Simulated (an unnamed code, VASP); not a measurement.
## InSb3 in VASP and in the unnamed code

```
In Sb
1.0
     0.00000    3.72792    3.56017
     3.72792    0.00000    3.56017
     3.72792    3.72792    0.00000
In Sb
1 3
Cartesian
  0.0000 0.0000 0.0000
  1.8640 1.8640 1.7801
  5.5919 5.5919 5.3402
  3.7279 3.7279 3.5602
```

Change from the starting cell: strain -0.0450 x Voigt [0, 0, 1, 0, 0, 0], atoms carried along.

Alike in both runs: task single point; functional PBE; dispersion D3(BJ); k mesh 12 × 12 × 12; occupations gaussian, width 0.15 eV; no spin polarisation.

|  | VASP | unnamed code |
| --- | --- | --- |
| version | VASP 6.6.1 | unnamed code |
| potentials or method | VASP PAW PBE potentials, release 64 (In_d, Sb) | scalar-relativistic, plane waves, PAW |
| plane-wave cutoff (eV) | 520 | 420 |
| valence electrons in the cell | 28 | 58 |

VASP gave:

| Quantity | Value |
| --- | --- |
| gap on the k mesh at the Fermi level (eV) | none |
| pressure (GPa) | 3.3 |
| traceless stress, the component that is largest in VASP (GPa) | 0.53 |

Problem. Estimate the unnamed code's values.

Solution. gap on the k mesh at the Fermi level (eV): none; pressure (GPa): 3.4; traceless stress, the component that is largest in VASP (GPa): 0.53.

A gap of «none» marks a metal or a gap that the smearing closes. VASP's potentials hold 28 valence electrons a cell and the unnamed code's 58, so a difference there can come from the potentials and not from the codes.

Spin-orbit coupling is off throughout.

Run times:

- unnamed code: 23 s of wall time on 1 thread of an Arm Neoverse V2, started by `dft run input.yaml --threads 1 --pin off --max-ram 2560MiB --backend cpu --events-out ev --progress --plain --runs-dir out`.

Each time is that of a single run on a shared host, so it is rough. A run may also have computed things that aren't shown. The unnamed code was a development build. These times show the scale of the cost.
